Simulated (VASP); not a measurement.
Here is a VASP 6.6.1 calculation.

INCAR

```
SYSTEM = SrBrF
PREC = Accurate
ENCUT = 520
EDIFF = 1E-6
ISMEAR = -1
SIGMA = 0.02
LREAL = .False.
LASPH = .True.
NELM = 120
ALGO = Normal
ISIF = 2
LWAVE = .False.
LCHARG = .True.
LDIPOL = .True.
IDIPOL = 3
DIPOL = 0.5 0.5 0.293
GGA = PS
LELF = .True.
LVHAR = .True.
LVACPOTAV = .True.
NBANDS = 19
GGA_COMPAT = .False.
NELMDL = -8
```

Contents of KPOINTS:

```
Automatic mesh
0
Gamma
  6 6 1
  0 0 0
```

POSCAR

```
SrBrF
1.0
    3.9203989561      0.0000000000      0.0000000000
   -1.9601994780      3.3951650890      0.0000000000
    0.0000000000      0.0000000000     30.7211195200
Sr F Br
1 1 1
Direct
    0.3333333333      0.6666666667      0.3028429840
    0.6666666667      0.3333333333      0.3370620225
    0.6666666667      0.3333333333      0.2389692150
```

Potentials or basis: VASP PAW PBE potentials, release 64 (Sr_sv, F, Br).

Command:

```bash
$ cat potpaw_PBE.64/Sr_sv/POTCAR potpaw_PBE.64/F/POTCAR potpaw_PBE.64/Br/POTCAR > POTCAR
$ mpirun -np 1 vasp_std > vasp.out
```

(1) Estimate the largest force.

(2) Predict the band gap on the k mesh.

## Answers

(1) 0.034 eV/Å.

(2) 3.61 eV.

Caveat: the PAW data sets were made with another functional, which shifts forces and pressure a little.

The PBEsol single point behind this (3 atoms in its input) took 5.2 min on one MPI rank of Intel Xeon 8259CL. The host was shared with other jobs, which can slow a run.
